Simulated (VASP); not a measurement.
# BPt (Fm-3m) in VASP: a series of runs

The runs below take BPt through single point, relaxation of cell and atoms, with PBE.

Program: VASP 6.6.1. These are calculated values, not measurements. Logs are shortened: lines on timing, memory, paths and dates and some standing lists are left out, and cuts for length are marked.

## 1. The cell of the first run

Symmetry: Fm-3m, No. 225, cubic system. Conventional cell: a = 4.532 Å, b = 4.532 Å, c = 4.532 Å, α = 90.00°, β = 90.00°, γ = 90.00°. B (site symmetry m-3m) has 6 Pt at 2.27 Å within 3.0 Å. Pt (site symmetry m-3m) has 6 B at 2.27 Å within 3.0 Å.

## 2. Single point, PBE

INCAR reads:

```
ALGO = Normal
EDIFF = 1E-6
ENCUT = 520
GGA = PE
ISIF = 2
ISMEAR = 0
LASPH = T
LCHARG = F
LREAL = F
LWAVE = F
NBANDS = 14
NELM = 100
PREC = Accurate
SIGMA = 0.1
```

KPOINTS reads:

```
k-points
0
Gamma
  22 22 22
```

POSCAR reads:

```
BPt
1.0
    0.0000000000      2.2660499014      2.2660499014
    2.2660499014      0.0000000000      2.2660499014
    2.2660499014      2.2660499014      0.0000000000
B Pt
1 1
Direct
    0.5000000000      0.5000000000      0.5000000000
    0.0000000000      0.0000000000      0.0000000000
```

Potentials or basis: VASP PAW PBE potentials, release 64 (B, Pt).

Command:

```console
> cat potpaw_PBE.64/B/POTCAR potpaw_PBE.64/Pt/POTCAR > POTCAR
> mpirun -np 1 vasp_std > vasp.out
```

OUTCAR:

```text
EDIFF = 1E-6
   ENCUT = 520
   GGA = PE
   ISIF = 2
   ISMEAR = 0
   LASPH = T
   LREAL = F
   NELM = 100
   PREC = Accurate

 ion  position               nearest neighbor table
   1  0.500  0.500  0.500-   2 2.27   2 2.27   2 2.27   2 2.27   2 2.27   2 2.27
   2  0.000  0.000  0.000-   1 2.27   1 2.27   1 2.27   1 2.27   1 2.27   1 2.27

  LATTYP: Found a face centered cubic cell.
 ALAT       =     4.5320998028

  Lattice vectors:

 A1 = (   0.0000000000,   2.2660499014,   2.2660499014)
 A2 = (   2.2660499014,   0.0000000000,   2.2660499014)
 A3 = (   2.2660499014,   2.2660499014,   0.0000000000)

Analysis of symmetry for initial positions (statically):
=====================================================================
 Subroutine PRICEL returns:
 Original cell was already a primitive cell.

 Routine SETGRP: Setting up the symmetry group for a
 face centered cubic supercell.

 Subroutine GETGRP returns: Found 48 space group operations
 (whereof 48 operations were pure point group operations)
 out of a pool of 48 trial point group operations.

The static configuration has the point symmetry O_h .

Analysis of symmetry for dynamics (positions and initial velocities):
=====================================================================
 Subroutine PRICEL returns:
 Original cell was already a primitive cell.

 Routine SETGRP: Setting up the symmetry group for a
 face centered cubic supercell.

 Subroutine GETGRP returns: Found 48 space group operations
 (whereof 48 operations were pure point group operations)
 out of a pool of 48 trial point group operations.

The dynamic configuration has the point symmetry O_h .

 Subroutine INISYM returns: Found 48 space group operations
 (whereof 48 operations are pure point group operations),
 and found     1 'primitive' translations

----------------------------------------------------------------------------------------

                                     Primitive cell

  volume of cell :      23.2723

  direct lattice vectors                    reciprocal lattice vectors
     0.000000000  2.266049901  2.266049901    -0.220648274  0.220648274  0.220648274
     2.266049901  0.000000000  2.266049901     0.220648274 -0.220648274  0.220648274
     2.266049901  2.266049901  0.000000000     0.220648274  0.220648274 -0.220648274

  length of vectors
     3.204678504  3.204678504  3.204678504     0.382174022  0.382174022  0.382174022

  position of ions in fractional coordinates (direct lattice)
     0.500000000  0.500000000  0.500000000
     0.000000000  0.000000000  0.000000000

  ion indices of the primitive-cell ions
   primitive index   ion index
                 1           1
                 2           2

----------------------------------------------------------------------------------------

 KPOINTS: k-points

Automatic generation of k-mesh.
 Grid dimensions read from file:
 generate k-points for:   22   22   22

 Generating k-lattice:

  Cartesian coordinates                     Fractional coordinates (reciprocal lattice)
    -0.010029467  0.010029467  0.010029467     0.045454545  0.000000000  0.000000000
     0.010029467 -0.010029467  0.010029467     0.000000000  0.045454545  0.000000000
     0.010029467  0.010029467 -0.010029467     0.000000000  0.000000000  0.045454545

  Length of vectors
     0.017371546  0.017371546  0.017371546

  Shift w.r.t. Gamma in fractional coordinates (k-lattice)
     0.000000000  0.000000000  0.000000000

 Subroutine IBZKPT returns following result:
 ===========================================

 Found    328 irreducible k-points:

 Following reciprocal coordinates:
            Coordinates               Weight
  0.000000  0.000000  0.000000      1.000000
  0.045455  0.000000  0.000000      8.000000
  0.090909  0.000000  0.000000      8.000000
  0.136364  0.000000  0.000000      8.000000
  0.181818  0.000000  0.000000      8.000000
  0.227273  0.000000  0.000000      8.000000
[... 16 lines left out ...]
  0.500000  0.045455  0.000000     24.000000
 -0.454545  0.045455  0.000000     24.000000
 [... further k-points ...]
   k-points           NKPTS =    328   k-points in BZ     NKDIM =    328   number of bands    NBANDS=     14
   number of dos      NEDOS =    301   number of ions     NIONS =      2
   total plane-waves  NPLWV =  13824
   dimension x,y,z NGX =    24 NGY =   24 NGZ =   24
   dimension x,y,z NGXF=    48 NGYF=   48 NGZF=   48
   ions per type =               1   1
   NGX,Y,Z   is equivalent  to a cutoff of  12.45, 12.45, 12.45 a.u.
   NGXF,Y,Z  is equivalent  to a cutoff of  24.90, 24.90, 24.90 a.u.
 SYSTEM =  unknown system
   PREC   = accura    normal or accurate (medium, high low for compatibility)
   ISTART =      0    job   : 0-new  1-cont  2-samecut
   ICHARG =      2    charge: 1-file 2-atom 10-const
   ISPIN  =      1    spin polarized calculation?
   LNONCOLLINEAR =      F non collinear calculations
   LSORBIT =      F    spin-orbit coupling
   LASPH  =      T    aspherical Exc in radial PAW
   ENCUT  =  520.0 eV  38.22 Ry    6.18 a.u.   5.96  5.96  5.96*2*pi/ulx,y,z
   NELM   =    100;   NELMIN=  2; NELMDL= -5     # of ELM steps
   EDIFF  = 0.1E-05   stopping-criterion for ELM
   LREAL  =      F    real-space projection
   EDIFFG = 0.1E-04   stopping-criterion for IOM
   NSW    =      0    number of steps for IOM
   IBRION =     -1    ionic relax: 0-MD 1-quasi-New 2-CG
   NFREE  =      0    steps in history (QN), initial steepest desc. (CG)
   ISIF   =      2    stress and relaxation
   ISYM   =      2    0-nonsym 1-usesym 2-fastsym
   POTIM  = 0.5000    time-step for ionic-motion
   TEBEG  =    0.0;   TEEND  =   0.0 temperature during run
   PSTRESS=    0.0 pullay stress
   NELECT =      13.0000    total number of electrons
   NUPDOWN=      -1.0000    fix difference up-down
   EMIN   =  10.00;   EMAX   =-10.00  energy-range for DOS
   EFERMI =   0.00;   METHOD = LEGACY
   ISMEAR =     0;   SIGMA  =   0.10  broadening in eV -4-tet -1-fermi 0-gaus
   EFERMI_NEDOS =   21; number of points for ismear=-14 and -15
   IALGO  =     38    algorithm
   IMIX   =      4    mixing-type and parameters
     AMIX     =   0.40;   BMIX     =  1.00
     AMIX_MAG =   1.60;   BMIX_MAG =  1.00
  volume/ion in A,a.u.               =      11.64        78.52
  Fermi-wavevector in a.u.,A,eV,Ry     =   1.348269  2.547859 24.733061  1.817829
  Thomas-Fermi vector in A             =   2.475952
   LORBIT       =      0    0 simple, 1 ext, 2 COOP (PROOUT), +10 PAW based schemes
   GGA     = PE    functional components
   LHFCALC =     F    Hartree Fock is set to
   AEXX    =    0.0000 exact exchange contribution
   IVDW    =     0    specifies the selected vdW correction
   LEPSILON=     F    determine dielectric tensor
   LRPA    =     F    only Hartree local field effects (RPA)
 non-spin polarized calculation
 Gauss-broadening in eV      SIGMA  =   0.10
  energy-cutoff  :      520.00
  volume of cell :       23.27
 maximum number of plane-waves:       639
   NGX = 11   NGY = 11   NGZ = 11

 number of electron      13.0000002 magnetization

 Free energy of the ion-electron system (eV)
  ---------------------------------------------------
  ext. energy  EPLUGINS =         0.00000000
  ---------------------------------------------------
  free energy    TOTEN  =       -12.20885588 eV

  energy without entropy =      -12.20479290  energy(sigma->0) =      -12.20682439

 E-fermi :   9.7669     XC(G=0): -12.7496

 val. band max:        9.7599278787   @ k =  -0.3636   0.5000   0.1364
 cond. band min:       9.7702624088   @ k =  -0.3182   0.3636   0.0909
 fundamental gap:      0.0103345301
 Fermi energy:         9.7669046934

 k-point     1 :       0.0000    0.0000    0.0000
  band No.  band energies     occupation
      1      -2.8330      2.00000
      2       5.5333      2.00000
      3       5.5333      2.00000
      4       5.5333      2.00000
      5       6.1442      2.00000
      6       6.1442      2.00000
      7      11.9390      0.00000
      8      11.9390      0.00000
      9      11.9390      0.00000
     10      21.0138      0.00000
     11      21.5709      0.00000
     12      28.8625      0.00000
     13      28.8625      0.00000
     14      28.8625      0.00000

 k-point     2 :       0.0455    0.0000    0.0000
  band No.  band energies     occupation
      1      -2.7830      2.00000
      2       5.4925      2.00000
      3       5.5466      2.00000
      4       5.5466      2.00000
      5       6.0881      2.00000
      6       6.0881      2.00000
      7      11.8799      0.00000
      8      12.0565      0.00000
      9      12.0565      0.00000
     10      21.0852      0.00000
     11      21.6160      0.00000
     12      28.2812      0.00000
     13      28.6323      0.00000
     14      28.6323      0.00000

 k-point     3 :       0.0909    0.0000    0.0000
  band No.  band energies     occupation
      1      -2.6339      2.00000
      2       5.3736      2.00000
      3       5.5487      2.00000
      4       5.5487      2.00000
      5       5.9757      2.00000
      6       5.9757      2.00000
      7      11.7108      0.00000
      8      12.3885      0.00000
      9      12.3885      0.00000
     10      21.2751      0.00000
     11      21.7227      0.00000
     12      27.2508      0.00000
     13      27.9910      0.00000
     14      27.9910      0.00000
[... 324 lines left out ...]
 k-point    23 :       0.5000    0.0455    0.0000
  band No.  band energies     occupation
      1       1.3728      2.00000
      2       2.4399      2.00000
      3       3.8357      2.00000
      4       3.8614      2.00000
      5       7.4256      2.00000
      6       7.4358      2.00000
      7       9.1159      2.00000
      8      16.8180      0.00000
      9      16.9917      0.00000
     10      17.5737      0.00000
     11      20.7070      0.00000
     12      21.0077      0.00000
     13      24.6899      0.00000
     14      29.4706      0.00000

 k-point    24 :      -0.4545    0.0455    0.0000
  band No.  band energies     occupation
      1       1.2740      2.00000
      2       2.5258      2.00000
      3       3.8248      2.00000
      4       3.8900      2.00000
      5       7.3799      2.00000
      6       7.4528      2.00000
      7       9.1406      2.00000
      8      16.6521      0.00000
      9      17.2051      0.00000
     10      17.4715      0.00000
     11      20.8917      0.00000
     12      20.9342      0.00000
     13      24.6661      0.00000
     14      29.4020      0.00000

 [... further k-points ...]

------------------------ aborting loop because EDIFF is reached ----------------------------------------

  FORCE on cell =-STRESS in cart. coord.  units (eV):
  Direction    XX          YY          ZZ          XY          YZ          ZX
  --------------------------------------------------------------------------------------
  -------------------------------------------------------------------------------------
  Total       -0.0159766     -0.0159766     -0.0159766      0.0000000      0.0000000     -0.0000000
  in kB       -1.0999067     -1.0999067     -1.0999067      0.0000000      0.0000000     -0.0000000
  external PRESSURE =      -1.0999067 kB  Pullay stress =       0.0000000 kB

 VOLUME and BASIS-vectors are now :
 -----------------------------------------------------------------------------
  energy-cutoff  :      520.00
  volume of cell :       23.27
      direct lattice vectors                 reciprocal lattice vectors
     0.000000000  2.266049901  2.266049901    -0.220648274  0.220648274  0.220648274
     2.266049901  0.000000000  2.266049901     0.220648274 -0.220648274  0.220648274
     2.266049901  2.266049901  0.000000000     0.220648274  0.220648274 -0.220648274

 POSITION                                       TOTAL-FORCE (eV/Angst)
 -----------------------------------------------------------------------------------
      2.26605      2.26605      2.26605         0.000000      0.000000      0.000000
      0.00000      0.00000      0.00000         0.000000      0.000000     -0.000000
 -----------------------------------------------------------------------------------
    total drift:                                0.000000     -0.000000     -0.000000

  FREE ENERGIE OF THE ION-ELECTRON SYSTEM (eV)
  ---------------------------------------------------
  free  energy   TOTEN  =       -12.2088558811 eV

  energy  without entropy=      -12.2047928992  energy(sigma->0) =      -12.20682439
```

It took 25 s on 1 thread of Intel Xeon Platinum 8481C at 2.70GHz (Sapphire Rapids), shared host; peak memory 0.23 GiB.

What came out:

- Free energy: -12.2089 eV
- Pressure: -0.1 GPa

Caveat: spin-orbit coupling is left out, which moves the levels of the heavy elements.

## 3. Relaxation of cell and atoms, PBE

This run uses another cell than the first one, of 11.59 Å³/atom, 0.996 times its volume.

INCAR reads:

```
PREC = Accurate
ENCUT = 600
EDIFF = 1E-6
ISMEAR = 0
SIGMA = 0.1
LREAL = F
LASPH = T
NELM = 100
ALGO = Normal
ISIF = 3
LWAVE = F
LCHARG = F
GGA = PE
IBRION = 2
NSW = 100
EDIFFG = -0.01
```

KPOINTS reads:

```
Automatic mesh
0
Gamma
  22 22 22
```

POSCAR reads:

```
BPt
1.0
    0.0000000000      2.2632291293      2.2632291293
    2.2632291293      0.0000000000      2.2632291293
    2.2632291293      2.2632291293      0.0000000000
B Pt
1 1
Direct
    0.5000000000      0.5000000000      0.5000000000
    0.0000000000      0.0000000000      0.0000000000
```

Potentials or basis: VASP PAW PBE potentials, release 64 (B, Pt).

Command:

```console
> cat potpaw_PBE.64/B/POTCAR potpaw_PBE.64/Pt/POTCAR > POTCAR
> mpirun -np 1 vasp_std > vasp.out
```

Wall time 79 s (1 thread of Intel Xeon Platinum 8481C at 2.70GHz (Sapphire Rapids), shared host); peak memory 0.26 GiB.

Results (log left out):

```
Free energy                            : -12.2095 eV
Relaxed volume                         : 11.63 Å³/atom
Relaxed cell                           : a = 3.204 Å, b = 3.204 Å, c = 3.204 Å, α = 60.00°, β = 60.00°, γ = 60.00°
Space group after relaxing (to 0.05 Å) : Fm-3m (No. 225)
Energy gained by relaxing              : 0.1 meV/atom
Ionic steps                            : 3
Pressure after relaxing                : 0.0 GPa
```

The path:
| step | energy change (eV) | largest force (eV/Å) | pressure (GPa) | volume (Å³) |
| --- | --- | --- | --- | --- |
| 1 | 0.0000 | 0.0000 | 0.83 | 23.19 |
| 2 | 0.0003 | 0.0000 | -1.23 | 23.39 |
| 3 | -0.0002 | 0.0000 | 0.01 | 23.26 |

Final structure:
```xyz
2
Lattice="0.0000 2.2658 2.2658 2.2658 0.0000 2.2658 2.2658 2.2658 0.0000" Properties=species:S:1:pos:R:3 pbc="T T T"
B     2.2658    2.2658    2.2658
Pt    0.0000    0.0000    0.0000
```

Levels at points of the mesh, in eV from the Fermi level:
```csv
k point,band 2,band 3,band 4,band 5,band 6,band 7,band 8,band 9,band 10
"(0.00, 0.00, 0.00)",-4.24,-4.24,-4.24,-3.62,-3.62,2.17,2.17,2.17,11.25
"(0.50, 0.00, 0.00)",-7.28,-5.97,-5.97,-2.34,-2.34,-0.64,7.37,7.51,7.51
"(0.50, 0.50, 0.00)",-5.83,-4.46,-2.74,-1.80,-1.80,-0.34,-0.34,1.37,6.78
```

Caveat: spin-orbit coupling is left out, which moves the levels of the heavy elements.

## 4. Single point, PBE

This run uses another cell than the first one, of 11.59 Å³/atom, 0.996 times its volume.

INCAR reads:

```
PREC = Accurate
ENCUT = 520
EDIFF = 1E-7
ISMEAR = 0
SIGMA = 0.1
LREAL = False
LASPH = True
NELM = 100
ALGO = Normal
ISIF = 2
LWAVE = False
LCHARG = False
GGA = PE
NBANDS = 14
```

KPOINTS reads:

```
Automatic mesh
0
Gamma
  8 8 8
```

POSCAR is that of step 3.

Command:

```console
> cat potpaw_PBE.64/B/POTCAR potpaw_PBE.64/Pt/POTCAR > POTCAR
> mpirun -np 1 vasp_std > vasp.out
```

It took 4.1 s on 1 thread of Intel Xeon Platinum 8481C at 2.70GHz (Sapphire Rapids), shared host; peak memory 0.14 GiB.

The run converged. Its results:

```yaml
Free_energy: -12.2219 eV
Pressure: 0.3 GPa
```

Levels at points of the mesh, in eV from the Fermi level:
```tsv
k point	band 3	band 4	band 5	band 6	band 7	band 8	band 9	band 10
(0.00, 0.00, 0.00)	-4.31	-4.31	-3.70	-3.70	2.12	2.12	2.12	11.25
(0.50, 0.00, 0.00)	-6.05	-6.05	-2.41	-2.41	-0.70	7.32	7.48	7.48
(0.50, 0.50, 0.00)	-4.53	-2.80	-1.86	-1.86	-0.39	-0.39	1.33	6.77
```

Caveat: spin-orbit coupling is left out, which moves the levels of the heavy elements.

(Continued in part 2 of 2.)
